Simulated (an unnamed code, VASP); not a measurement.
# Two plane-wave programs on PbSe

```
CELL_PARAMETERS angstrom
0.00000 3.04725 3.04725
3.04725 0.00000 3.04725
3.04725 3.04725 0.00000
ATOMIC_POSITIONS crystal
Pb 0.50000 0.50000 0.50000
Se 0.00000 0.00000 0.00000
```

Alike in both runs: task single point; functional r2SCAN; k mesh 10 × 10 × 10; occupations gaussian, width 0.05 eV; no spin polarisation.

|  | VASP | unnamed code |
| --- | --- | --- |
| version | VASP 6.6.1 | unnamed code |
| potentials or method | VASP PAW PBE potentials, release 64 (Pb_d, Se) | scalar-relativistic, plane waves, PAW |
| plane-wave cutoff (eV) | 520 | 500 |
| valence electrons in the cell | 20 | 30 |

|  | VASP | unnamed code | unnamed code less VASP |
| --- | --- | --- | --- |
| gap on the k mesh at the Fermi level (eV) | 0.53 | 0.53 | -0.007 |
| least direct gap on the mesh (eV) | 0.53 | 0.53 | -0.007 |
| pressure (GPa) | 2.3 | 2.3 | -0.03 |

VASP's potentials were made for PBE, not for r2SCAN. The functional is the same, so the differences come from potentials, cutoffs and numerics. VASP's potentials hold 20 valence electrons a cell and the unnamed code's 30, so a difference there can come from the potentials and not from the codes.

Spin-orbit coupling is off throughout.

Run times:

- unnamed code: 4.4 s of wall time on 2 threads of an Arm Neoverse V1, started by `dft run input.yaml --threads 2 --pin off --max-ram 2662MiB --backend cpu --events-out ev --progress --plain --runs-dir out`.

Each run was timed once on a shared host, so it is rough. A run may also have computed things that aren't shown. The unnamed code was a development build.
